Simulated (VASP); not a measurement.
The system is CaF2.

```
CELL_PARAMETERS angstrom
0.00000 2.74909 2.74909
2.74909 0.00000 2.74909
2.74909 2.74909 0.00000
ATOMIC_POSITIONS crystal
Ca 0.00000 0.00000 0.00000
F 0.75000 0.75000 0.75000
F 0.25000 0.25000 0.25000
```

Base run:

| Item | Value |
| --- | --- |
| Program | VASP 6.6.1 |
| Functional | PBEsol |
| Potentials or basis | VASP PAW PBE potentials, release 64 (Ca_sv, F) |
| Cutoff | 600 eV |
| k mesh | 8 × 8 × 8 |
| Occupations | fermi-dirac, width 0.05 eV |
| Spin | no spin polarisation |

Its results: band gap on the k mesh 6.98 eV (least direct gap 7.24 eV); pressure -3.2 GPa.

Task: The run is repeated on the same cell with these changes: functional from PBEsol to r2SCAN; cutoff from 600 eV to 660 eV. What comes out?

Result: Band gap on the k mesh 7.84 eV (least direct gap 8.09 eV); pressure -2.4 GPa.

Caveats: the PAW data sets were made with another functional, which shifts forces and pressure a little; the cell stands under tension (at least some runs).

A k mesh can miss the band edges.

Wall time of the runs with 3 atoms in the input: PBEsol single point, 39 s; r2SCAN single point, 3.5 min. They ran on one MPI rank of Intel Xeon 8259CL. Launch command: `mpirun -np 1 vasp_std > vasp.out`. The times give a sense of scale, and aren't a controlled comparison. The hosts were shared with other jobs, which can slow a run.
